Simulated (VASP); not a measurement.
## SnO: single point with revPBE+D3(BJ)

Crystal: SnO.

```
Sn O
1.0
     3.73584    0.00000    0.00000
     0.00000    3.73584    0.00000
     0.00000    0.00000    4.78715
Sn O
2 2
Direct
  0.50000 0.00000 0.76463
  0.00000 0.50000 0.23537
  0.00000 0.00000 0.00000
  0.50000 0.50000 0.00000
```

| Property | Result |
| --- | --- |
| Program | VASP 6.6.1 |
| Task | single point |
| Functional | revPBE |
| Dispersion | D3(BJ) |
| Potentials or basis | VASP PAW PBE potentials, release 64 (Sn_d, O) |
| Cutoff | 520 eV |
| k mesh | 7 × 7 × 6 |
| Occupations | fermi-dirac, width 0.05 eV |
| Spin | no spin polarisation |
| Dipole correction | no |
| Further INCAR settings | ALGO = Normal; EDIFF = 1e-07; NBANDS = 28 |

The pressure is 8.5 GPa, the largest force is 1.605 eV/Å and the band gap on the k mesh is 0.14 eV (least direct gap 2.04 eV). The dispersion energy per atom is -0.467 eV.

Forces on the atoms (eV/Å):
```
Sn   0.000  0.000 -1.605
Sn   0.000  0.000  1.605
O    0.000  0.000  0.000
O    0.000  0.000  0.000
```

Stress tensor (GPa, compression positive):
```
9.49 0.00 0.00
0.00 9.49 0.00
0.00 0.00 6.52
```

Levels at points of the mesh, in eV from the valence-band top:
```tsv
k point	band 17	band 18	band 19	band 20	band 21	band 22	band 23	band 24
(0.00, 0.00, 0.00)	-3.99	-3.69	-3.69	0.00	2.15	4.22	4.72	4.72
(0.00, 0.00, 0.50)	-3.71	-3.71	-3.06	-2.62	1.62	2.90	2.90	3.71
```

Wall time 33 s on 1 thread of Intel(R) Xeon(R) 6975P-C (Granite Rapids), on a shared host, peak memory 0.21 GiB.

Caveat: the cell stands under pressure; semilocal functionals underestimate gaps, and a narrow one can read as zero; the PAW data sets were made with another functional, which shifts forces and pressure a little; spin-orbit coupling is left out, which moves the levels of the heavy elements. A k mesh can miss the band edges.
